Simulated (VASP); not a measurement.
# In2Te2O (Imm2) in VASP: relaxation of cell and atoms with PBE

Aim: the relaxation of cell and atoms of In2Te2O with PBE.

Program: VASP 6.6.1. These are calculated values, not measurements. Logs are shortened: lines on timing, memory, paths and dates and some standing lists are left out, and cuts for length are marked.

### 1 The cell of the first run

Symmetry: Imm2, No. 44, orthorhombic system. Conventional cell: a = 4.300 Å, b = 10.500 Å, c = 5.450 Å, α = 90.00°, β = 90.00°, γ = 90.00°. In (site symmetry m) has 1 O at 2.22 Å and 3 Te at 2.31 to 2.55 Å within 2.9 Å. Within 3.1 Å of Te (site symmetry m) lie 3 In at 2.31 to 2.55 Å. Within 2.9 Å of O (site symmetry mm2) lie 2 In at 2.22 Å.

### 2 Relaxation of cell and atoms, PBE

INCAR reads:

```
SYSTEM = In2Te2O
ALGO     = Normal         ! electronic algorithm
EDIFF    = 1E-6           ! SCF threshold, eV
EDIFFG   = -0.08          ! ionic threshold
ENCUT    = 600            ! plane-wave cutoff, eV
GGA      = PE             ! functional
IBRION   = 2              ! ionic algorithm
ISIF     = 3              ! what is computed and relaxed
ISMEAR   = 0              ! smearing method
LASPH    = .True.         ! aspherical terms in the spheres
LCHARG   = .False.        ! write CHGCAR
LREAL    = .False.        ! projectors in reciprocal space
LWAVE    = .False.        ! write WAVECAR
NELM     = 80             ! most SCF steps
NSW      = 36             ! ionic steps
PREC     = Accurate       ! precision mode
SIGMA    = 0.15           ! smearing width, eV
```

KPOINTS reads:

```
k-points
0
Gamma
  4 4 4
  0 0 0
```

POSCAR reads:

```
In2Te2O
1.0
   -2.1500000000      5.2500000000      2.7250000000
    2.1500000000     -5.2500000000      2.7250000000
    2.1500000000      5.2500000000     -2.7250000000
In Te O
2 2 1
Direct
    0.6670000000      0.0000000000      0.6670000000
    0.3330000000      0.0000000000      0.3330000000
    0.4050000000      0.2500000000      0.1550000000
    0.0950000000      0.2500000000      0.8450000000
    0.7500000000      0.2500000000      0.5000000000
```

Potentials or basis: VASP PAW PBE potentials, release 64 (In_d, Te, O).

Run with:

```bash
$ cat potpaw_PBE.64/In_d/POTCAR potpaw_PBE.64/Te/POTCAR potpaw_PBE.64/O/POTCAR > POTCAR
$ mpirun -np 1 vasp_std > vasp.out
```

OUTCAR:

```text
SYSTEM = In2Te2O
   EDIFF = 1E-6
   EDIFFG = -0.08
   ENCUT = 600
   GGA = PE
   IBRION = 2
   ISIF = 3
   ISMEAR = 0
   LASPH = .True.
   LREAL = .False.
   NELM = 80
   NSW = 36
   PREC = Accurate

 ion  position               nearest neighbor table
   1  0.667  0.000  0.667-   5 2.22   4 2.31   3 2.55   3 2.55   2 3.51   2 3.88   2 3.88   2 3.88
                             2 3.88
   2  0.333  0.000  0.333-   5 2.22   3 2.31   4 2.55   4 2.55   1 3.51   1 3.88   1 3.88   1 3.88
                             1 3.88
   3  0.405  0.250  0.155-   2 2.31   1 2.55   1 2.55   4 3.26
   4  0.095  0.250  0.845-   1 2.31   2 2.55   2 2.55   3 3.26
   5  0.750  0.250  0.500-   1 2.22   2 2.22

  LATTYP: Found a body centered orthorhombic cell.
 ALAT       =     4.3000000000
 B/A-ratio  =     1.2674418605
 C/A-ratio  =     2.4418604651

  Lattice vectors:

 A1 = (  -2.1500000000,   5.2500000000,  -2.7250000000)
 A2 = (   2.1500000000,   5.2500000000,   2.7250000000)
 A3 = (   2.1500000000,  -5.2500000000,  -2.7250000000)

Analysis of symmetry for initial positions (statically):
=====================================================================
 Subroutine PRICEL returns:
 Original cell was already a primitive cell.

 Routine SETGRP: Setting up the symmetry group for a
 body centered orthorhombic supercell.

 Subroutine GETGRP returns: Found  4 space group operations
 (whereof  4 operations were pure point group operations)
 out of a pool of  8 trial point group operations.

The static configuration has the point symmetry C_2v.

Analysis of symmetry for dynamics (positions and initial velocities):
=====================================================================
 Subroutine PRICEL returns:
 Original cell was already a primitive cell.

 Routine SETGRP: Setting up the symmetry group for a
 body centered orthorhombic supercell.

 Subroutine GETGRP returns: Found  4 space group operations
 (whereof  4 operations were pure point group operations)
 out of a pool of  8 trial point group operations.

The dynamic configuration has the point symmetry C_2v.

 Subroutine INISYM returns: Found  4 space group operations
 (whereof  4 operations are pure point group operations),
 and found     1 'primitive' translations

----------------------------------------------------------------------------------------

                                     Primitive cell

  volume of cell :     123.0337

  direct lattice vectors                    reciprocal lattice vectors
    -2.150000000  5.250000000  2.725000000     0.000000000  0.095238095  0.183486239
     2.150000000 -5.250000000  2.725000000     0.232558140  0.000000000  0.183486239
     2.150000000  5.250000000 -2.725000000     0.232558140  0.095238095  0.000000000

  length of vectors
     6.293697244  6.293697244  6.293697244     0.206730488  0.296227089  0.251303766

  position of ions in fractional coordinates (direct lattice)
     0.667000000  0.000000000  0.667000000
     0.333000000  0.000000000  0.333000000
     0.405000000  0.250000000  0.155000000
     0.095000000  0.250000000  0.845000000
     0.750000000  0.250000000  0.500000000

  ion indices of the primitive-cell ions
   primitive index   ion index
                 1           1
                 2           2
                 3           3
                 4           4
                 5           5

----------------------------------------------------------------------------------------

 KPOINTS: k-points

Automatic generation of k-mesh.
 Grid dimensions read from file:
 generate k-points for:    4    4    4

 Generating k-lattice:

  Cartesian coordinates                     Fractional coordinates (reciprocal lattice)
     0.000000000  0.023809524  0.045871560     0.250000000  0.000000000  0.000000000
     0.058139535  0.000000000  0.045871560     0.000000000  0.250000000  0.000000000
     0.058139535  0.023809524  0.000000000     0.000000000  0.000000000  0.250000000

  Length of vectors
     0.051682622  0.074056772  0.062825942

  Shift w.r.t. Gamma in fractional coordinates (k-lattice)
     0.000000000  0.000000000  0.000000000

 Subroutine IBZKPT returns following result:
 ===========================================

 Found     18 irreducible k-points:

 Following reciprocal coordinates:
            Coordinates               Weight
  0.000000  0.000000  0.000000      1.000000
  0.250000 -0.000000  0.000000      4.000000
  0.500000 -0.000000  0.000000      2.000000
  0.000000  0.250000  0.000000      4.000000
  0.250000  0.250000  0.000000      8.000000
  0.500000  0.250000  0.000000      8.000000
[... 10 lines left out ...]
 -0.250000 -0.250000  0.250000      2.000000
  0.500000  0.500000  0.500000      1.000000
   k-points           NKPTS =     18   k-points in BZ     NKDIM =     18   number of bands    NBANDS=     26
   number of dos      NEDOS =    301   number of ions     NIONS =      5
   total plane-waves  NPLWV = 125000
   dimension x,y,z NGX =    50 NGY =   50 NGZ =   50
   dimension x,y,z NGXF=   100 NGYF=  100 NGZF=  100
   ions per type =               2   2   1
   NGX,Y,Z   is equivalent  to a cutoff of  13.21, 13.21, 13.21 a.u.
   NGXF,Y,Z  is equivalent  to a cutoff of  26.41, 26.41, 26.41 a.u.
 SYSTEM =  In2Te2O
   PREC   = accura    normal or accurate (medium, high low for compatibility)
   ISTART =      0    job   : 0-new  1-cont  2-samecut
   ICHARG =      2    charge: 1-file 2-atom 10-const
   ISPIN  =      1    spin polarized calculation?
   LNONCOLLINEAR =      F non collinear calculations
   LSORBIT =      F    spin-orbit coupling
   LASPH  =      T    aspherical Exc in radial PAW
   ENCUT  =  600.0 eV  44.10 Ry    6.64 a.u.  12.57 12.57 12.57*2*pi/ulx,y,z
   NELM   =     80;   NELMIN=  2; NELMDL= -5     # of ELM steps
   EDIFF  = 0.1E-05   stopping-criterion for ELM
   LREAL  =      F    real-space projection
   EDIFFG = -.8E-01   stopping-criterion for IOM
   NSW    =     36    number of steps for IOM
   IBRION =      2    ionic relax: 0-MD 1-quasi-New 2-CG
   NFREE  =      1    steps in history (QN), initial steepest desc. (CG)
   ISIF   =      3    stress and relaxation
   ISYM   =      2    0-nonsym 1-usesym 2-fastsym
   POTIM  = 0.5000    time-step for ionic-motion
   TEBEG  =    0.0;   TEEND  =   0.0 temperature during run
   PSTRESS=    0.0 pullay stress
   NELECT =      44.0000    total number of electrons
   NUPDOWN=      -1.0000    fix difference up-down
   EMIN   =  10.00;   EMAX   =-10.00  energy-range for DOS
   EFERMI =   0.00;   METHOD = LEGACY
   ISMEAR =     0;   SIGMA  =   0.15  broadening in eV -4-tet -1-fermi 0-gaus
   EFERMI_NEDOS =   21; number of points for ismear=-14 and -15
   IALGO  =     38    algorithm
   IMIX   =      4    mixing-type and parameters
     AMIX     =   0.40;   BMIX     =  1.00
     AMIX_MAG =   1.60;   BMIX_MAG =  1.00
  volume/ion in A,a.u.               =      24.61       166.05
  Fermi-wavevector in a.u.,A,eV,Ry     =   1.162031  2.195920 18.372159  1.350316
  Thomas-Fermi vector in A             =   2.298596
   LORBIT       =      0    0 simple, 1 ext, 2 COOP (PROOUT), +10 PAW based schemes
   GGA     = PE    functional components
   LHFCALC =     F    Hartree Fock is set to
   AEXX    =    0.0000 exact exchange contribution
   IVDW    =     0    specifies the selected vdW correction
   LEPSILON=     F    determine dielectric tensor
   LRPA    =     F    only Hartree local field effects (RPA)
 conjugate gradient relaxation of ions
 non-spin polarized calculation
 Gauss-broadening in eV      SIGMA  =   0.15
  energy-cutoff  :      600.00
  volume of cell :      123.03
 maximum number of plane-waves:      4132
   NGX = 25   NGY = 25   NGZ = 25

--------------------------------------- Ionic step        1  -------------------------------------------

 number of electron      43.9999998 magnetization

 Free energy of the ion-electron system (eV)
  ---------------------------------------------------
  ext. energy  EPLUGINS =         0.00000000
  ---------------------------------------------------
  free energy    TOTEN  =       -13.71165358 eV

  energy without entropy =      -13.71093391  energy(sigma->0) =      -13.71129374

 E-fermi :   6.6375     XC(G=0):  -9.4406

 val. band max:        6.4623846597   @ k =   0.0000   0.0000   0.0000
 cond. band min:       6.8108467257   @ k =   0.5000   0.5000   0.5000
 fundamental gap:      0.3484620660
 Fermi energy:         6.6375041230

 k-point     1 :       0.0000    0.0000    0.0000
  band No.  band energies     occupation
      1     -10.1744      2.00000
      2      -9.6030      2.00000
      3      -9.2384      2.00000
      4      -9.0811      2.00000
      5      -8.9118      2.00000
      6      -8.7693      2.00000
[... 621 lines left out ...]
  FREE ENERGIE OF THE ION-ELECTRON SYSTEM (eV)
  ---------------------------------------------------
  free  energy   TOTEN  =       -18.0830876358 eV

  energy  without entropy=      -18.0786030941  energy(sigma->0) =      -18.08084536

[... ionic steps 4 to 11 ...]

--------------------------------------- Ionic step       12  -------------------------------------------

 number of electron      43.9999997 magnetization

------------------------ aborting loop because EDIFF is reached ----------------------------------------

  FORCE on cell =-STRESS in cart. coord.  units (eV):
  Direction    XX          YY          ZZ          XY          YZ          ZX
  --------------------------------------------------------------------------------------
  -------------------------------------------------------------------------------------
  Total       -0.1706200     -0.0070376      0.4156750      0.0000000      0.0000000      0.0000000
  in kB       -1.6461120     -0.0678973      4.0103600      0.0000000      0.0000000      0.0000000
  external PRESSURE =       0.7654502 kB  Pullay stress =       0.0000000 kB
[... 63 lines left out ...]
  energy  without entropy=      -19.1211000043  energy(sigma->0) =      -19.12110001

--------------------------------------- Ionic step       14  -------------------------------------------

 number of electron      43.9999999 magnetization

 Free energy of the ion-electron system (eV)
  ---------------------------------------------------
  ext. energy  EPLUGINS =         0.00000000
  ---------------------------------------------------
  free energy    TOTEN  =       -19.12449402 eV

  energy without entropy =      -19.12449401  energy(sigma->0) =      -19.12449402

 E-fermi :   3.2439     XC(G=0):  -8.1397

 val. band max:        2.6599700069   @ k =  -0.2500  -0.2500   0.2500
 cond. band min:       3.7937889672   @ k =   0.0000   0.0000   0.0000
 fundamental gap:      1.1338189603
 Fermi energy:         3.2439282691

 k-point     1 :       0.0000    0.0000    0.0000
  band No.  band energies     occupation
      1     -14.3286      2.00000
      2     -11.0855      2.00000
      3     -11.0584      2.00000
      4     -11.0448      2.00000
      5     -11.0302      2.00000
      6     -11.0201      2.00000
[... 543 lines left out ...]
  FREE ENERGIE OF THE ION-ELECTRON SYSTEM (eV)
  ---------------------------------------------------
  free  energy   TOTEN  =       -19.1244940175 eV

  energy  without entropy=      -19.1244940135  energy(sigma->0) =      -19.12449402

 reached required accuracy - stopping structural energy minimisation
```

Run time: 8.2 min. Hardware: 1 thread of Intel Xeon 6975P-C (Granite Rapids), shared host; peak memory 0.41 GiB.

Results:

- Free energy: -19.1245 eV
- Relaxed volume: 33.22 Å³/atom
- Relaxed cell: a = 7.249 Å, b = 7.249 Å, c = 7.249 Å, α = 143.69°, β = 61.73°, γ = 131.90°
- Space group after relaxing (to 0.1 Å): Imm2 (No. 44)
- Energy gained by relaxing: 1082.6 meV/atom
- Ionic steps: 14
- Pressure after relaxing: 0.1 GPa
- Largest force after relaxing: 0.075 eV/Å
- Band gap on the k mesh: 1.13 eV (least direct gap 1.18 eV)

Forces in eV/Å, atoms in the order of the input:
```
In   0.000 -0.051 -0.055
In   0.000  0.051 -0.055
Te   0.000 -0.050  0.027
Te   0.000  0.050  0.027
O    0.000  0.000  0.057
```

Stress tensor (GPa, compression positive):
```
-0.06  0.00  0.00
 0.00  0.12  0.00
 0.00  0.00  0.18
```

Step by step:
```
step  energy change (eV)  largest force (eV/Å)  pressure (GPa)  volume (Å³)
   1              0.0000                6.6078           27.94       123.03
   2             -3.3187                2.7126           -5.44       216.15
   3             -4.3714                2.5362           -0.88       168.11
   4             -4.3727                2.5545           -0.67       167.12
   5             -5.0699                0.8111           -0.41       169.88
   6             -5.0953                0.6485           -0.03       170.47
   7             -5.2798                0.4326           -0.62       170.78
   8             -5.3651                0.2973           -1.17       170.89
   9             -5.3673                0.3104           -1.24       170.88
  10             -5.3880                0.4933            1.12       163.41
  11             -5.4020                0.1937            0.15       166.23
  12             -5.4082                0.0852            0.08       166.07
  13             -5.4094                0.1604            0.04       165.94
  14             -5.4128                0.0750            0.08       166.09
```

Final structure:
```
In Te O
1.0
    -2.25892    6.22255    2.95397
     2.25892   -6.22255    2.95397
     2.25892    6.22255   -2.95397
In Te O
2 2 1
Cartesian
  0.0000 8.0153 0.2458
  0.0000 4.4298 0.2458
  0.0000 1.8531 1.3773
  2.2589 4.3695 -1.5767
  0.0000 6.2225 1.1848
```

Levels at points of the mesh, in eV from the valence-band top:
```csv
k point,band 20,band 21,band 22,band 23,band 24,band 25
"(0.00, 0.00, 0.00)",-0.19,-0.13,-0.04,1.13,3.05,3.99
"(0.50, 0.00, 0.00)",-0.71,-0.43,-0.08,2.09,2.32,4.02
"(0.00, 0.50, 0.00)",-1.05,-0.54,-0.32,1.74,3.43,4.37
"(0.50, 0.50, 0.00)",-1.31,-0.82,-0.40,2.76,2.84,3.32
"(0.50, 0.50, 0.50)",-0.52,-0.43,-0.16,1.82,2.53,2.99
```

Caveat: the volume moved by over 15 % at a fixed basis, so the end points are rough; spin-orbit coupling is left out, which moves the levels of the heavy elements; the relaxation stopped at a loose force limit of 0.08 eV/Å, so its end isn't a converged minimum. A k mesh can miss the band edges.
